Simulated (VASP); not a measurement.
Runs of VASP 6.6.1 on KF. The structure is that of space group Fmmm (No. 69), or close to it. The cells are those of the table. 

```csv
cell,gap on the mesh (eV),pressure (GPa)
"a = 4.055, b = 3.992, c = 3.767 Å, angles 62.9, 61.2, 55.8°, 2 atoms",5.50,-0.8
"a = 4.055, b = 3.930, c = 3.702 Å, angles 64.1, 60.7, 55.2°, 2 atoms",5.57,0.7
"a = 3.980, b = 3.916, c = 3.767 Å, angles 62.4, 60.7, 57.0°, 2 atoms",5.68,-0.4
"a = 3.906, b = 3.873, c = 3.800 Å, angles 61.2, 60.3, 58.5°, 2 atoms",5.81,-0.4
"a = 3.762, b = 3.901, c = 3.970 Å, angles 57.1, 60.5, 62.4°, 2 atoms",5.71,-0.2
"a = 3.906, b = 3.841, c = 3.767 Å, angles 61.8, 60.0, 58.2°, 2 atoms",5.87,0.3
"a = 3.762, b = 3.866, c = 3.935 Å, angles 57.7, 60.2, 62.1°, 2 atoms",5.80,0.1
"a = 4.131, b = 4.009, c = 3.702 Å, angles 64.6, 61.3, 54.1°, 2 atoms",(c),0.4
"a = 4.131, b = 4.039, c = 3.734 Å, angles 64.1, 61.6, 54.4°, 2 atoms",5.37,-0.4
"a = 4.055, b = 3.961, c = 3.734 Å, angles 63.5, 61.0, 55.5°, 2 atoms",5.54,(b)
"a = 4.131, b = 4.069, c = 3.767 Å, angles 63.5, 61.8, 54.7°, 2 atoms",(a),-1.1
"a = 3.980, b = 3.884, c = 3.734 Å, angles 62.9, 60.4, 56.7°, 2 atoms",5.72,0.4
```

Alike in all rows: task single point; level PBE; potentials or basis VASP PAW PBE potentials, release 64 (K_sv, F); no spin polarisation; k mesh 8 × 8 × 8; cutoff (eV) 520; smearing gaussian 0.05 eV.

Task: Estimate the missing entries.

Result: (a) 5.34; (b) -0.1; (c) 5.40.

Caveats: the stress differs along the axes, from -3 to 5 GPa (at least some runs); the stress differs along the axes, from -3 to 4 GPa (at least some runs); the stress differs along the axes, from -3 to 2 GPa (at least some runs); the stress differs along the axes, from -3 to 3 GPa (at least some runs); the stress differs along the axes, from -2 to 3 GPa (at least some runs).

A k mesh can miss the band edges.

Time and hardware: 12 timed runs behind this (PBE single point; inputs of 2 atoms) needed 24 to 86 s of wall time each (median 30 s), on one MPI rank of Intel Xeon 6975P-C (Granite Rapids) or Intel Xeon Platinum 8259CL (Skylake/Cascade Lake). Launch command: `mpirun -np 1 vasp_std > vasp.out`. The hosts were shared with other jobs.
